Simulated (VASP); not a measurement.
# Cu27O in VASP: a series of runs, part 2 of 3

VASP 6.6.1. The steps go on from the part before.

### Step 3. Single point, PBE+D3(BJ)

INCAR

```
ALGO = Normal
EDIFF = 1E-6
ENCUT = 520
GGA = PE
ISIF = 2
ISMEAR = 1
IVDW = 12
LASPH = True
LCHARG = False
LREAL = Auto
LUSENCCL = False
LWAVE = False
NBANDS = 172
NELM = 100
PREC = Accurate
SIGMA = 0.1
```

KPOINTS

```
k-points
0
Gamma
  4 4 1
```

POSCAR

```
Cu27O
1.0
    7.6579660000      0.0000000000      0.0000000000
    3.8289830000      6.6319930000      0.0000000000
    0.0000000000      0.0000000000     20.6684690000
Cu O
27 1
Direct
    0.1111110000      0.1111110000      0.1209570000
    0.4444440000      0.1111110000      0.1209570000
    0.7777780000      0.1111110000      0.1209570000
    0.1111110000      0.4444440000      0.1209570000
    0.4444440000      0.4444440000      0.1209570000
    0.7777780000      0.4444440000      0.1209570000
    0.1111110000      0.7777780000      0.1209570000
    0.4444440000      0.7777780000      0.1209570000
    0.7777780000      0.7777780000      0.1209570000
   -0.1111110000      0.2222220000      0.2217980000
    0.2222220000      0.2222220000      0.2217980000
    0.5555560000      0.2222220000      0.2217980000
   -0.1111110000      0.5555560000      0.2217980000
    0.2222220000      0.5555560000      0.2217980000
    0.5555560000      0.5555560000      0.2217980000
   -0.1111110000      0.8888890000      0.2217980000
    0.2222220000      0.8888890000      0.2217980000
    0.5555560000      0.8888890000      0.2217980000
   -0.0062810900     -0.0058401200      0.3233339500
    0.3449854500     -0.0059410100      0.3233103500
    0.6663765600      0.0000326400      0.3194002300
   -0.0060941700      0.3452471800      0.3233869500
    0.3352616700      0.3354826400      0.3202337800
    0.6620971300      0.3355533900      0.3201603100
   -0.0000929900      0.6666113800      0.3194525300
    0.3352840200      0.6623336600      0.3202400500
    0.6664775400      0.6666014200      0.3194028100
    0.1108694700      0.1111550900      0.3751743900
```

Potentials or basis: VASP PAW PBE potentials, release 64 (Cu, O).

On the command line:

```console
cat potpaw_PBE.64/Cu/POTCAR potpaw_PBE.64/O/POTCAR > POTCAR
mpirun -np 1 vasp_std > vasp.out
```

OUTCAR:

```text
EDIFF = 1E-6
   ENCUT = 520
   GGA = PE
   ISIF = 2
   ISMEAR = 1
   IVDW = 12
   LASPH = True
   LREAL = Auto
   NELM = 100
   PREC = Accurate
 IVDW          = 12

 ion  position               nearest neighbor table
   1  0.111  0.111  0.121-  17 2.55  11 2.55  10 2.55   4 2.55   8 2.55   6 2.55   7 2.55   2 2.55
                             3 2.55
   2  0.444  0.111  0.121-  18 2.55  11 2.55   4 2.55   5 2.55   8 2.55   1 2.55  12 2.55   9 2.55
                             3 2.55
   3  0.778  0.111  0.121-  16 2.55  12 2.55  10 2.55   6 2.55   9 2.55   7 2.55   1 2.55   5 2.55
                             2 2.55
   4  0.111  0.444  0.121-  11 2.55  13 2.55   1 2.55   2 2.55   5 2.55   6 2.55  14 2.55   9 2.55
                             7 2.55
   5  0.444  0.444  0.121-  12 2.55  14 2.55   2 2.55   4 2.55   7 2.55   3 2.55  15 2.55   8 2.55
                             6 2.55
   6  0.778  0.444  0.121-  10 2.55  15 2.55   3 2.55   1 2.55   4 2.55  13 2.55   9 2.55   8 2.55
                             5 2.55
   7  0.111  0.778  0.121-  14 2.55  16 2.55  17 2.55   3 2.55   1 2.55   8 2.55   9 2.55   5 2.55
                             4 2.55
   8  0.444  0.778  0.121-  15 2.55  17 2.55   1 2.55   2 2.55   7 2.55  18 2.55   5 2.55   6 2.55
                             9 2.55
   9  0.778  0.778  0.121-  13 2.55  18 2.55  16 2.55   3 2.55   7 2.55   4 2.55   2 2.55   6 2.55
[... 22 lines left out ...]
                            22 2.69  19 2.69
  21  0.666  0.000  0.319-  20 2.49  19 2.49  18 2.50  12 2.50  16 2.50  23 2.55  27 2.55  24 2.55
                            25 2.55
  22  0.994  0.345  0.323-  28 1.89  25 2.49  27 2.49  13 2.52  23 2.58  24 2.58  10 2.59  11 2.59
                            20 2.69  19 2.69
  23  0.335  0.335  0.320-  26 2.50  24 2.50  14 2.50  12 2.50  11 2.53  25 2.55  21 2.55  22 2.58
                            20 2.58
  24  0.662  0.336  0.320-  12 2.50  15 2.50  26 2.50  23 2.50  10 2.53  27 2.55  21 2.55  19 2.58
                            22 2.58
  25  1.000  0.667  0.319-  22 2.49  19 2.49  13 2.50  16 2.50  14 2.50  26 2.55  23 2.55  27 2.55
                            21 2.55
  26  0.335  0.662  0.320-  24 2.50  23 2.50  14 2.50  15 2.50  17 2.53  25 2.55  27 2.55  20 2.58
                            19 2.58
  27  0.666  0.667  0.319-  22 2.49  20 2.49  15 2.50  18 2.50  13 2.50  24 2.55  26 2.55  21 2.55
                            25 2.55
[... 205 lines left out ...]
   LRPA    =     F    only Hartree local field effects (RPA)
 non-spin polarized calculation
 Methfessel and Paxton  Order N= 1 SIGMA  =   0.10
  energy-cutoff  :      520.00
  volume of cell :     1049.70
 maximum number of plane-waves:     28286
 NGX is ok and might be reduce to    60

 number of electron     302.9999965 magnetization

 Free energy of the ion-electron system (eV)
  ---------------------------------------------------
  ext. energy  EPLUGINS =         0.00000000
  ---------------------------------------------------
  free energy    TOTEN  =       -98.74286504 eV

  energy without entropy =      -98.73173316  energy(sigma->0) =      -98.73915441

 E-fermi :  -1.1016     XC(G=0):  -4.7711

 val. band max:       -1.1094955619   @ k =   0.5000   0.0000   0.0000
 cond. band min:      -1.0953314243   @ k =  -0.2500   0.2500   0.0000
 fundamental gap:      0.0141641376
 Fermi energy:        -1.1016354461

 k-point     1 :       0.0000    0.0000    0.0000
  band No.  band energies     occupation
      1     -19.2707      2.00000
      2      -9.7237      2.00000
      3      -7.6637      2.00000
      4      -6.9550      2.00000
      5      -6.9549      2.00000
      6      -6.8418      2.00000
[... 1649 lines left out ...]
    162       1.1836      0.00000
    163       1.2514      0.00000
 [bands above 163 left out]

------------------------ aborting loop because EDIFF is reached ----------------------------------------

 Edisp (eV)  -10.53689

 E8    (eV) :    -4.7253

  FORCE on cell =-STRESS in cart. coord.  units (eV):
  Direction    XX          YY          ZZ          XY          YZ          ZX
  --------------------------------------------------------------------------------------
  -------------------------------------------------------------------------------------
  Total     -13.09185   -13.07958    -1.64508     0.01332    -0.00751     0.02457
  in kB     -19.98231   -19.96359    -2.51092     0.02033    -0.01147     0.03750
  external pressure =      -14.15 kB  Pullay stress =        0.00 kB

 VOLUME and BASIS-vectors are now :
 -----------------------------------------------------------------------------
  energy-cutoff  :      520.00
  volume of cell :     1049.70
      direct lattice vectors                 reciprocal lattice vectors
     7.657966000  0.000000000  0.000000000     0.130582977 -0.075392118  0.000000000
     3.828983000  6.631993000  0.000000000     0.000000000  0.150784236  0.000000000
     0.000000000  0.000000000 20.668469000     0.000000000  0.000000000  0.048382877

 POSITION                                       TOTAL-FORCE (eV/Angst)
 -----------------------------------------------------------------------------------
      1.27633      0.73689      2.50000         0.000121      0.000033      0.050636
      3.82898      0.73689      2.50000        -0.018515      0.013171      0.096494
      6.38164      0.73689      2.50000         0.018413      0.013149      0.096550
      2.55265      2.94755      2.50000         0.002263     -0.022730      0.096611
      5.10531      2.94755      2.50000         0.000004      0.000028      0.066327
      7.65797      2.94755      2.50000        -0.002123     -0.022418      0.096648
[... 20 lines left out ...]
      7.65627      4.42090      6.60157         0.000736      0.001577      0.019022
      1.27465      0.73718      7.75428        -0.000404     -0.006218      0.144602
 -----------------------------------------------------------------------------------
    total drift:                                0.000003      0.000293     -0.014338

  FREE ENERGIE OF THE ION-ELECTRON SYSTEM (eV)
  ---------------------------------------------------
  free  energy   TOTEN  =      -109.2797551122 eV

  energy  without entropy=     -109.2686232377  energy(sigma->0) =     -109.27604449
```

OSZICAR:

```text
N       E                     dE             d eps       ncg     rms          rms(c)
DAV:   1     0.287903975762E+04    0.28790E+04   -0.12746E+05  3440   0.207E+03
DAV:   2     0.296040219868E+03   -0.25830E+04   -0.25171E+04  3448   0.468E+02
DAV:   3    -0.759923663741E+02   -0.37203E+03   -0.35145E+03  3888   0.226E+02
[... 29 lines left out ...]
DAV:  33    -0.987428571738E+02   -0.55447E-05   -0.30745E-07  2088   0.436E-03    0.560E-04
DAV:  34    -0.987428621057E+02   -0.49319E-05   -0.33188E-07  2092   0.296E-03    0.748E-04
DAV:  35    -0.987428637390E+02   -0.16333E-05   -0.11280E-07  2048   0.259E-03    0.525E-04
DAV:  36    -0.987428647687E+02   -0.10296E-05   -0.83033E-08  1936   0.178E-03    0.287E-04
DAV:  37    -0.987428650364E+02   -0.26773E-06   -0.42231E-08  1912   0.122E-03
   1 F= -.10927976E+03 E0= -.10927604E+03  d E =-.111319E-01
```

It took 12 min on 1 × NVIDIA H100 80GB with 1 thread of AMD EPYC 7R13 (Zen 3), shared host; peak memory 2.4 GiB.

What came out:

- Free energy: -109.2798 eV
- Largest force: 0.264 eV/Å
- Band gap on the k mesh: zero (an odd number of electrons rules out a gap without spin polarisation)
- Dispersion energy per atom: -0.376 eV

Forces on the atoms (eV/Å):
```
Cu   0.000  0.000  0.051
Cu  -0.019  0.013  0.096
Cu   0.018  0.013  0.097
Cu   0.002 -0.023  0.097
Cu   0.000  0.000  0.066
Cu  -0.002 -0.022  0.097
Cu   0.021  0.009  0.097
Cu  -0.021  0.009  0.096
Cu   0.000  0.000  0.161
Cu  -0.007  0.005 -0.070
Cu   0.005  0.004 -0.070
Cu  -0.003 -0.055 -0.143
Cu   0.000 -0.226 -0.130
Cu  -0.049  0.027 -0.139
Cu   0.045  0.029 -0.143
Cu   0.193  0.111 -0.131
Cu  -0.002 -0.009 -0.070
Cu  -0.197  0.112 -0.134
Cu  -0.064 -0.041 -0.024
Cu   0.067 -0.040 -0.022
Cu   0.005  0.001  0.019
Cu  -0.002  0.082 -0.032
Cu   0.005  0.001  0.016
Cu   0.000 -0.001  0.023
Cu   0.001  0.002  0.014
Cu   0.001  0.000  0.015
Cu   0.001  0.002  0.019
O    0.000 -0.006  0.145
```

Caveat: there is no dipole correction, which matters where the two faces differ. With open d or f shells a metallic result of PBE can be an artefact of self-interaction; +U or a hybrid may open a gap.

### Step 4. Single point, PBE+D3(BJ)

INCAR

```
SYSTEM = Cu27O
ALGO     = Normal         ! electronic algorithm
EDIFF    = 1E-6           ! SCF threshold, eV
ENCUT    = 520            ! plane-wave cutoff, eV
GGA      = PE             ! functional
ISIF     = 2              ! what is computed and relaxed
ISMEAR   = 1              ! smearing method
IVDW     = 12             ! dispersion correction
LASPH    = .TRUE.         ! aspherical terms in the spheres
LCHARG   = .FALSE.        ! write CHGCAR
LREAL    = Auto         
LUSENCCL = .FALSE.      
LWAVE    = .FALSE.        ! write WAVECAR
NBANDS   = 172            ! bands
NELM     = 80             ! most SCF steps
PREC     = Accurate       ! precision mode
SIGMA    = 0.1            ! smearing width, eV
```

KPOINTS

```
k-points
0
G
  4 4 1
  0 0 0
```

POSCAR: that of step 3 with these lines changed.

```diff
@@ -26,11 +26,11 @@
     0.5555560000      0.8888890000      0.2217980000
-   -0.0062810900     -0.0058401200      0.3233339500
-    0.3449854500     -0.0059410100      0.3233103500
-    0.6663765600      0.0000326400      0.3194002300
-   -0.0060941700      0.3452471800      0.3233869500
-    0.3352616700      0.3354826400      0.3202337800
-    0.6620971300      0.3355533900      0.3201603100
-   -0.0000929900      0.6666113800      0.3194525300
-    0.3352840200      0.6623336600      0.3202400500
-    0.6664775400      0.6666014200      0.3194028100
-    0.1108694700      0.1111550900      0.3751743900
+   -0.0022604600     -0.0022643000      0.3201910400
+    0.3393710400     -0.0121041300      0.3242490000
+    0.6711797000     -0.0022601200      0.3201909600
+   -0.0120789800      0.3393671800      0.3242632100
+    0.3393852000      0.3393619100      0.3242531400
+    0.6664416400      0.3337892000      0.3192667200
+   -0.0022633000      0.6711999200      0.3201896500
+    0.3337891300      0.6664304300      0.3192580200
+    0.6664542800      0.6664347400      0.3192699900
+    0.2222529100      0.2222027600      0.3761991200
```

On the command line:

```console
cat potpaw_PBE.64/Cu/POTCAR potpaw_PBE.64/O/POTCAR > POTCAR
mpirun -np 1 vasp_std > vasp.out
```

Wall time 14 min (1 × NVIDIA H100 80GB with 1 thread of AMD EPYC 7R13 (Zen 3), shared host); peak memory 2.5 GiB.

It converged, with:

- Free energy: -109.1889 eV
- Largest force: 0.226 eV/Å
- Band gap on the k mesh: zero (an odd number of electrons rules out a gap without spin polarisation)
- Dispersion energy per atom: -0.376 eV

Forces in eV/Å, atoms in the order of the input:
```
Cu  -0.076 -0.044  0.101
Cu   0.076 -0.044  0.101
Cu   0.000  0.033  0.093
Cu   0.000  0.088  0.101
Cu  -0.046 -0.027  0.098
Cu   0.046 -0.027  0.098
Cu   0.029 -0.016  0.093
Cu   0.000  0.054  0.098
Cu  -0.029 -0.016  0.093
Cu   0.140  0.054 -0.096
Cu   0.000  0.000 -0.060
Cu  -0.139  0.054 -0.096
Cu   0.023 -0.148 -0.096
Cu  -0.023 -0.148 -0.096
Cu   0.000  0.000 -0.226
Cu   0.000  0.000 -0.193
Cu   0.117  0.094 -0.097
Cu  -0.117  0.093 -0.096
Cu   0.007  0.004  0.023
Cu   0.000 -0.060 -0.032
Cu  -0.007  0.004  0.023
Cu  -0.052  0.030 -0.034
Cu   0.053  0.031 -0.033
Cu   0.000 -0.004  0.025
Cu   0.000 -0.009  0.023
Cu  -0.003  0.002  0.026
Cu   0.003  0.002  0.025
O   -0.001  0.000  0.132
```

Levels at points of the mesh, in eV from the Fermi level:
| k point | band 148 | band 149 | band 150 | band 151 | band 152 | band 153 |
| --- | --- | --- | --- | --- | --- | --- |
| (0.00, 0.00, 0.00) | -1.31 | -1.20 | -1.20 | -1.13 | -0.45 | -0.45 |
| (0.50, 0.00, 0.00) | -0.30 | -0.21 | -0.01 | 0.03 | 0.08 | 0.18 |
| (0.50, 0.50, 0.00) | -0.30 | -0.21 | -0.01 | 0.03 | 0.08 | 0.18 |
| (0.00, 0.50, 0.00) | -0.30 | -0.21 | -0.01 | 0.03 | 0.08 | 0.18 |

Caveat: there is no dipole correction, which matters where the two faces differ. With open d or f shells a metallic result of PBE can be an artefact of self-interaction; +U or a hybrid may open a gap.

(Part 2 of 3 ends here.)

The gap in the log of VASP goes by the Fermi energy; the results here count the filled bands.